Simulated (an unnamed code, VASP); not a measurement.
**One calculation of CaO, two programs**

```
CELL_PARAMETERS angstrom
3.79195 0.00000 0.00000
-1.89597 3.28392 0.00000
0.00000 0.00000 4.93332
ATOMIC_POSITIONS crystal
Ca 0.33333 0.66667 0.75000
Ca 0.66667 0.33333 0.25000
O 0.33333 0.66667 0.25000
O 0.66667 0.33333 0.75000
```

Alike in both runs: task single point; functional PBE; k mesh 9 × 9 × 6; occupations gaussian, width 0.05 eV; no spin polarisation.

```csv
,VASP,unnamed code
version,VASP 6.6.1,unnamed code
potentials or method,"VASP PAW PBE potentials, release 64 (Ca_sv, O)","scalar-relativistic, plane waves, PAW"
plane-wave cutoff (eV),520,520
valence electrons in the cell,32,32
```

```tsv
	VASP	unnamed code	unnamed code less VASP
gap on the k mesh at the Fermi level (eV)	3.63	3.64	+0.012
least direct gap on the mesh (eV)	3.63	3.64	+0.012
pressure (GPa)	10.0	9.3	-0.68
traceless stress, the component that is largest in VASP (GPa)	-8.65	-8.33	+0.326
```

The functional is the same, so the differences come from potentials, cutoffs and numerics.

How long it took:

- unnamed code: 7.6 s of wall time on 1 thread of an Arm Neoverse N1, started by `dft run input.yaml --threads 1 --pin off --max-ram 2048MiB --backend cpu --events-out ev --progress --plain --runs-dir out`.

Each time is that of a single run on a host shared with other jobs, which can slow it. A time includes anything else that the run computed. The unnamed code was a development build. These times show the scale of the cost.
